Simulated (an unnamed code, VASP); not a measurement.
# One calculation of TePdO, two programs

The input INCAR:

```
SYSTEM = TePdO
ALGO = Normal ; DIPOL = 0.5 0.5 0.304
EDIFF = 1E-6 ; ENCUT = 520
GGA = PE ; IDIPOL = 3
ISIF = 2 ; ISMEAR = 0
LASPH = .TRUE. ; LCHARG = .FALSE.
LDIPOL = .TRUE. ; LREAL = .FALSE.
LWAVE = .FALSE. ; NBANDS = 18
NELM = 100 ; PREC = Accurate
SIGMA = 0.5
```

File KPOINTS:

```
k-points
0
G
  6 6 1
  0 0 0
```

Contents of POSCAR:

```
TePdO
1.0
    3.5829981333      0.0000000000      0.0000000000
   -1.7914990667      3.1029674052      0.0000000000
    0.0000000000      0.0000000000     29.6027251312
Pd O Te
1 1 1
Direct
    0.0000000000      0.0000000000      0.3109476040
    0.3333333333      0.6666666667      0.3393902840
    0.6666666667      0.3333333333      0.2617403034
```

Input for the unnamed code:

```yaml
crystal:
  lattice:
    - [3.5829981333, 0.0, 0.0]
    - [-1.7914990667, 3.1029674052, 0.0]
    - [0.0, 0.0, 29.6027251312]
  atoms:
    - { symbol: Pd, position: [0.0, 0.0, 0.310947604] }
    - { symbol: O, position: [0.3333333333, 0.6666666667, 0.339390284] }
    - { symbol: Te, position: [0.6666666667, 0.3333333333, 0.2617403034] }
  periodic: [true, true, false]
kpoints:
  mp_grid: { grid: [6, 6, 1] }
hamiltonian:
  xc: pbe
scf:
  occupations: { method: gaussian, width: 0.5 }
  n_extra_bands: 4
output:
  forces: true
  stress: true
  eigenvalues: true
```

Alike in both runs: task single point; functional PBE; k mesh 6 × 6 × 1; occupations gaussian, width 0.5 eV; no spin polarisation.

|  | VASP | unnamed code |
| --- | --- | --- |
| version | VASP 6.6.1 | unnamed code |
| potentials or method | VASP PAW PBE potentials, release 64 (Pd, O, Te) | plane waves |
| plane-wave cutoff (eV) | 520 | 420 |
| valence electrons in the cell | 22 | 40 |

|  | VASP | unnamed code | unnamed code less VASP |
| --- | --- | --- | --- |
| rms of the force components (eV/Å) | 0.303 | 0.313 | +0.0102 |

Atom by atom the forces differ by 0.012 eV/Å (rms over components). The functional is the same, so the differences come from potentials, cutoffs and numerics. VASP's potentials hold 22 valence electrons a cell and the unnamed code's 40, so a difference there can come from the potentials and not from the codes.

Neither program's run includes spin-orbit coupling.

Run times:

|  | unnamed code | VASP |
| --- | --- | --- |
| wall time | 3.4 s | not given |
| run on | 4 threads | 1 core |
| processor | Arm Neoverse N1 | AMD EPYC 7R13 (Zen 3) |
| launch command | `dft run input.yaml --threads 4 --pin off --max-ram 4608MiB --backend cpu --events-out ev --progress --plain --runs-dir out` | `mpirun -np 1 vasp_std > vasp.out` |

Each run was timed once on a shared host, so it is rough. A time includes anything else that the run computed. The unnamed code was a development build.
